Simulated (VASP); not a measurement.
# BBrF (P4/nmm) in VASP: single point with PBEsol

Aim: the single point of BBrF with PBEsol.

Program: VASP 6.6.1. These are calculated values, not measurements. Logs are shortened: lines on timing, memory, paths and dates and some standing lists are left out, and cuts for length are marked.

### Step 1. The cell of the first run

Symmetry: P4/nmm, No. 129, tetragonal system. The conventional cell has a = 3.688 Å, b = 3.688 Å, c = 6.697 Å, α = 90.00°, β = 90.00°, γ = 90.00°. Within 3.1 Å of B (site symmetry 4mm) lie 4 F at 2.26 Å and 5 Br at 2.81 to 3.05 Å. Within 3.7 Å of Br (site symmetry 4mm) lie 6 B at 2.81 to 3.65 Å and 4 F at 2.98 Å and 8 Br at 3.29 to 3.69 Å. Within 3.0 Å of F (site symmetry -4m2) lie 4 B at 2.26 Å and 4 F at 2.61 Å and 4 Br at 2.98 Å.

### Step 2. Single point, PBEsol

File POSCAR:

```
BBrF
1.0
    3.6883330000      0.0000000000      0.0000000000
    0.0000000000      3.6883330000      0.0000000000
    0.0000000000      0.0000000000      6.6972370000
B Br F
2 2 2
Direct
    0.0000000000      0.5000000000      0.1950000000
    0.5000000000      0.0000000000      0.8050000000
    0.0000000000      0.5000000000      0.6500000000
    0.5000000000      0.0000000000      0.3500000000
    0.5000000000      0.5000000000      0.0000000000
    0.0000000000      0.0000000000      0.0000000000
```

File INCAR.step1:

```
PREC = Accurate ; ENCUT = 520
EDIFF = 1E-6 ; ISMEAR = -1
SIGMA = 0.1 ; LREAL = False
LASPH = True ; NELM = 80
ALGO = Normal ; ISIF = 2
LWAVE = False ; LCHARG = True
GGA = PS ; NBANDS = 26
```

File KPOINTS.step1:

```
Automatic mesh
0
Gamma
  9 9 5
```

File INCAR.step2:

```
PREC = Accurate ; ENCUT = 520
EDIFF = 1E-6 ; ISMEAR = -5
SIGMA = 0.1 ; LREAL = False
LASPH = True ; NELM = 80
ALGO = Normal ; ISIF = 2
LWAVE = False ; LCHARG = False
GGA = PS ; LORBIT = 11
NBANDS = 26 ; NEDOS = 2001
ICHARG = 11
```

File KPOINTS.step2:

```
Automatic mesh
0
Gamma
  14 14 8
```

Potentials or basis: VASP PAW PBE potentials, release 64 (B, Br, F).

The run is started by

```console
$ cat potpaw_PBE.64/B/POTCAR potpaw_PBE.64/Br/POTCAR potpaw_PBE.64/F/POTCAR > POTCAR
$ cp INCAR.step1 INCAR
$ cp KPOINTS.step1 KPOINTS
$ mpirun -np 1 vasp_std > vasp.out
$ cp INCAR.step2 INCAR
$ cp KPOINTS.step2 KPOINTS
$ mpirun -np 1 vasp_std > vasp.out
```

OUTCAR:

```text
PREC = Accurate
   ENCUT = 520
   EDIFF = 1E-6
   ISMEAR = -5
   LREAL = False
   LASPH = True
   NELM = 80
   ISIF = 2
   GGA = PS
   LORBIT = 11
   ICHARG = 11

 ion  position               nearest neighbor table
   1  0.000  0.500  0.195-
   2  0.500  0.000  0.805-
   3  0.000  0.500  0.650-
   4  0.500  0.000  0.350-
   5  0.500  0.500  0.000-
   6  0.000  0.000  0.000-

  LATTYP: Found a simple tetragonal cell.
 ALAT       =     3.6883330000
 C/A-ratio  =     1.8157896806

  Lattice vectors:

 A1 = (   3.6883330000,   0.0000000000,   0.0000000000)
 A2 = (   0.0000000000,   3.6883330000,   0.0000000000)
 A3 = (   0.0000000000,   0.0000000000,   6.6972370000)

Analysis of symmetry for initial positions (statically):
=====================================================================
 Subroutine PRICEL returns:
 Original cell was already a primitive cell.

 Routine SETGRP: Setting up the symmetry group for a
 simple tetragonal supercell.

 Subroutine GETGRP returns: Found 16 space group operations
 (whereof  8 operations were pure point group operations)
 out of a pool of 16 trial point group operations.

The static configuration has the point symmetry D_2d.
 The point group associated with its full space group is D_4h.

Analysis of symmetry for dynamics (positions and initial velocities):
=====================================================================
 Subroutine PRICEL returns:
 Original cell was already a primitive cell.

 Routine SETGRP: Setting up the symmetry group for a
 simple tetragonal supercell.

 Subroutine GETGRP returns: Found 16 space group operations
 (whereof  8 operations were pure point group operations)
 out of a pool of 16 trial point group operations.

The dynamic configuration has the point symmetry D_2d.
 The point group associated with its full space group is D_4h.

 Subroutine INISYM returns: Found 16 space group operations
 (whereof  8 operations are pure point group operations),
 and found     1 'primitive' translations

----------------------------------------------------------------------------------------

                                     Primitive cell

  volume of cell :      91.1079

  direct lattice vectors                    reciprocal lattice vectors
     3.688333000  0.000000000  0.000000000     0.271125194  0.000000000  0.000000000
     0.000000000  3.688333000  0.000000000     0.000000000  0.271125194  0.000000000
     0.000000000  0.000000000  6.697237000     0.000000000  0.000000000  0.149315307

  length of vectors
     3.688333000  3.688333000  6.697237000     0.271125194  0.271125194  0.149315307

  position of ions in fractional coordinates (direct lattice)
     0.000000000  0.500000000  0.195000000
     0.500000000  0.000000000  0.805000000
     0.000000000  0.500000000  0.650000000
     0.500000000  0.000000000  0.350000000
     0.500000000  0.500000000  0.000000000
     0.000000000  0.000000000  0.000000000

  ion indices of the primitive-cell ions
   primitive index   ion index
                 1           1
                 2           2
                 3           3
                 4           4
                 5           5
                 6           6

----------------------------------------------------------------------------------------

 KPOINTS: Automatic mesh

Automatic generation of k-mesh.
 Grid dimensions read from file:
 generate k-points for:   14   14    8

 Generating k-lattice:

  Cartesian coordinates                     Fractional coordinates (reciprocal lattice)
     0.019366085  0.000000000  0.000000000     0.071428571  0.000000000  0.000000000
     0.000000000  0.019366085  0.000000000     0.000000000  0.071428571  0.000000000
     0.000000000  0.000000000  0.018664413     0.000000000  0.000000000  0.125000000

  Length of vectors
     0.019366085  0.019366085  0.018664413

  Shift w.r.t. Gamma in fractional coordinates (k-lattice)
     0.000000000  0.000000000  0.000000000

 TETIRR: Found   2352 inequivalent tetrahedra from     9408

 Subroutine IBZKPT returns following result:
 ===========================================

 Found    180 irreducible k-points:

 Following reciprocal coordinates:
            Coordinates               Weight
  0.000000  0.000000  0.000000      1.000000
  0.071429  0.000000  0.000000      4.000000
  0.142857  0.000000  0.000000      4.000000
  0.214286  0.000000  0.000000      4.000000
  0.285714  0.000000  0.000000      4.000000
  0.357143  0.000000  0.000000      4.000000
[... 16 lines left out ...]
  0.285714  0.214286  0.000000      8.000000
  0.357143  0.214286  0.000000      8.000000
 [... further k-points ...]
   k-points           NKPTS =    180   k-points in BZ     NKDIM =    180   number of bands    NBANDS=     26
   number of dos      NEDOS =   2001   number of ions     NIONS =      6
   total plane-waves  NPLWV =  39200
   dimension x,y,z NGX =    28 NGY =   28 NGZ =   50
   dimension x,y,z NGXF=    56 NGYF=   56 NGZF=  100
   ions per type =               2   2   2
   NGX,Y,Z   is equivalent  to a cutoff of  12.62, 12.62, 12.41 a.u.
   NGXF,Y,Z  is equivalent  to a cutoff of  25.24, 25.24, 24.82 a.u.
 SYSTEM =  unknown system
   PREC   = accura    normal or accurate (medium, high low for compatibility)
   ISTART =      0    job   : 0-new  1-cont  2-samecut
   ICHARG =     11    charge: 1-file 2-atom 10-const
   ISPIN  =      1    spin polarized calculation?
   LNONCOLLINEAR =      F non collinear calculations
   LSORBIT =      F    spin-orbit coupling
   LASPH  =      T    aspherical Exc in radial PAW
   ENCUT  =  520.0 eV  38.22 Ry    6.18 a.u.   6.86  6.86 12.45*2*pi/ulx,y,z
   NELM   =     80;   NELMIN=  2; NELMDL=  0     # of ELM steps
   EDIFF  = 0.1E-05   stopping-criterion for ELM
   LREAL  =      F    real-space projection
   EDIFFG = 0.1E-04   stopping-criterion for IOM
   NSW    =      0    number of steps for IOM
   IBRION =     -1    ionic relax: 0-MD 1-quasi-New 2-CG
   NFREE  =      0    steps in history (QN), initial steepest desc. (CG)
   ISIF   =      2    stress and relaxation
   ISYM   =      2    0-nonsym 1-usesym 2-fastsym
   POTIM  = 0.5000    time-step for ionic-motion
   TEBEG  =    0.0;   TEEND  =   0.0 temperature during run
   PSTRESS=    0.0 pullay stress
   NELECT =      34.0000    total number of electrons
   NUPDOWN=      -1.0000    fix difference up-down
   EMIN   =  10.00;   EMAX   =-10.00  energy-range for DOS
   EFERMI =   0.00;   METHOD = LEGACY
   ISMEAR =    -5;   SIGMA  =   0.10  broadening in eV -4-tet -1-fermi 0-gaus
   EFERMI_NEDOS =   21; number of points for ismear=-14 and -15
   IALGO  =     38    algorithm
   IMIX   =      4    mixing-type and parameters
     AMIX     =   0.40;   BMIX     =  1.00
     AMIX_MAG =   1.60;   BMIX_MAG =  1.00
  volume/ion in A,a.u.               =      15.18       102.47
  Fermi-wavevector in a.u.,A,eV,Ry     =   1.178644  2.227313 18.901223  1.389201
  Thomas-Fermi vector in A             =   2.314969
   LORBIT       =     11    0 simple, 1 ext, 2 COOP (PROOUT), +10 PAW based schemes
   GGA     = PS    functional components
   LHFCALC =     F    Hartree Fock is set to
   AEXX    =    0.0000 exact exchange contribution
   IVDW    =     0    specifies the selected vdW correction
   LEPSILON=     F    determine dielectric tensor
   LRPA    =     F    only Hartree local field effects (RPA)
 non-spin polarized calculation
 Fermi weights with tetrahedron method with Bloechl corrections
  energy-cutoff  :      520.00
  volume of cell :       91.11
 maximum number of plane-waves:      2478
 NGX is ok and might be reduce to    28

 number of electron      33.9999979 magnetization

 Free energy of the ion-electron system (eV)
  ---------------------------------------------------
  ext. energy  EPLUGINS =         0.00000000
  ---------------------------------------------------
  free energy    TOTEN  =       -17.80898135 eV

  energy without entropy =      -17.80898135  energy(sigma->0) =      -17.80898135

 E-fermi :   2.0973     XC(G=0): -10.1957

 val. band max:        2.1213352169   @ k =   0.2143   0.0000   0.5000
 cond. band min:       2.0836564808   @ k =   0.0714   0.0000   0.0000
 fundamental gap:     -0.0376787361
 Fermi energy:         2.0972525498

 k-point     1 :       0.0000    0.0000    0.0000
  band No.  band energies     occupation
      1     -20.3803      2.00000
      2     -19.4335      2.00000
      3     -13.1210      2.00000
      4     -12.0564      2.00000
      5      -4.2802      2.00000
      6      -2.9131      2.00000
[... 18 lines left out ...]
     25       8.6183      0.00000
     26      11.8335      0.00000

 k-point     2 :       0.0714    0.0000    0.0000
  band No.  band energies     occupation
      1     -20.3679      2.00000
      2     -19.4447      2.00000
      3     -13.0966      2.00000
      4     -12.0520      2.00000
      5      -4.3309      2.00000
      6      -2.8883      2.00000
[... 18 lines left out ...]
     25       8.7928      0.00000
     26      11.9480      0.00000

 k-point     3 :       0.1429    0.0000    0.0000
  band No.  band energies     occupation
      1     -20.3314      2.00000
      2     -19.4775      2.00000
      3     -13.0249      2.00000
      4     -12.0418      2.00000
      5      -4.4608      2.00000
      6      -2.8290      2.00000
[... 572 lines left out ...]
 k-point    23 :       0.2857    0.2143    0.0000
  band No.  band energies     occupation
      1     -20.1191      2.00000
      2     -19.6541      2.00000
      3     -12.5910      2.00000
      4     -12.0006      2.00000
      5      -4.7152      2.00000
      6      -3.4580      2.00000
[... 18 lines left out ...]
     25      11.7570      0.00000
     26      12.5397      0.00000

 k-point    24 :       0.3571    0.2143    0.0000
  band No.  band energies     occupation
      1     -20.0439      2.00000
      2     -19.7197      2.00000
      3     -12.4461      2.00000
      4     -12.0238      2.00000
      5      -4.7008      2.00000
      6      -3.8220      2.00000
[... 18 lines left out ...]
     25      12.0783      0.00000
     26      12.1909      0.00000

 [... further k-points ...]

------------------------ aborting loop because EDIFF is reached ----------------------------------------

  FORCE on cell =-STRESS in cart. coord.  units (eV):
  Direction    XX          YY          ZZ          XY          YZ          ZX
  --------------------------------------------------------------------------------------
  -------------------------------------------------------------------------------------
  Total       -8.7437475     -8.7437475     -0.3644933      0.0000000      0.0000000      0.0000000
  in kB     -153.7631525   -153.7631525     -6.4097955      0.0000000      0.0000000      0.0000000
  external PRESSURE =    -104.6453668 kB  Pullay stress =       0.0000000 kB

 VOLUME and BASIS-vectors are now :
 -----------------------------------------------------------------------------
  energy-cutoff  :      520.00
  volume of cell :       91.11
      direct lattice vectors                 reciprocal lattice vectors
     3.688333000  0.000000000  0.000000000     0.271125194  0.000000000  0.000000000
     0.000000000  3.688333000  0.000000000     0.000000000  0.271125194  0.000000000
     0.000000000  0.000000000  6.697237000     0.000000000  0.000000000  0.149315307

 POSITION                                       TOTAL-FORCE (eV/Angst)
 -----------------------------------------------------------------------------------
      0.00000      1.84417      1.30596         0.000000     -0.000000     -0.771312
      1.84417      0.00000      5.39128        -0.000000     -0.000000      0.771312
      0.00000      1.84417      4.35320        -0.000000      0.000000      0.594576
      1.84417      0.00000      2.34403        -0.000000     -0.000000     -0.594576
      1.84417      1.84417      0.00000        -0.000000     -0.000000      0.000000
      0.00000      0.00000      0.00000        -0.000000      0.000000      0.000000
 -----------------------------------------------------------------------------------
    total drift:                                0.000000      0.000000     -0.000000

  FREE ENERGIE OF THE ION-ELECTRON SYSTEM (eV)
  ---------------------------------------------------
  free  energy   TOTEN  =       -17.8089813525 eV

  energy  without entropy=      -17.8089813525  energy(sigma->0) =      -17.80898135

 total charge

# of ion       s       p       d       tot
------------------------------------------
    1        0.812   0.355   0.000   1.167
    2        0.812   0.355   0.000   1.167
    3        1.633   3.045   0.026   4.703
    4        1.633   3.045   0.026   4.703
    5        1.751   4.217   0.000   5.968
    6        1.751   4.217   0.000   5.968
--------------------------------------------------
tot          8.393  15.232   0.051  23.676
```

Wall time 5.1 min (1 thread of Intel Xeon 8481C, shared host); peak memory 0.46 GiB.

Results:

- Valence electrons inside the program's atomic spheres: B 1.17; Br 4.70; F 5.97

Caveat: the PAW data sets were made with another functional, which shifts forces and pressure a little.
